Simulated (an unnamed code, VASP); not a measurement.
One calculation of Yb, two programs

```
Yb
1.0
    -0.07182    2.61179    2.75544
     2.53997    0.00000    2.68361
     2.61179    2.61179   -0.07182
Yb
1
Direct
  0.00000 0.00000 0.00000
```

Change from the starting cell: engineering shear strain xz -0.0550, normal strain along z +0.0550.

Alike in both runs: task single point; functional PBE; k mesh 14 × 14 × 14; occupations gaussian, width 0.15 eV; no spin polarisation.

|  | VASP | unnamed code |
| --- | --- | --- |
| version | VASP 6.6.1 | unnamed code |
| potentials or method | VASP PAW PBE potentials, release 64 (Yb) | scalar-relativistic, plane waves, PAW |
| plane-wave cutoff (eV) | 520 | 420 |
| valence electrons in the cell | 24 | 24 |

```csv
,VASP,unnamed code,unnamed code less VASP
gap on the k mesh at the Fermi level (eV),none,none,-
pressure (GPa),-0.3,-0.9,-0.62
"traceless stress, the component that is largest in VASP (GPa)",0.96,0.96,-0.004
```

A gap of «none» marks a metal or a gap that the smearing closes.

Neither program's run includes spin-orbit coupling.

How long it took:

|  | VASP | unnamed code |
| --- | --- | --- |
| wall time | not given | 13 s |
| run on | 1 core | 2 threads |
| processor | Intel Xeon 8259CL | Arm Neoverse V1 |
| launch command | `mpirun -np 1 vasp_std > vasp.out` | `dft run input.yaml --threads 2 --pin off --max-ram 5120MiB --backend cpu --events-out ev --progress --plain --runs-dir out` |

Each run was timed once on a host shared with other jobs, which can slow it. A run may also have computed things that aren't shown. The unnamed code was a development build. These times show the scale of the cost.
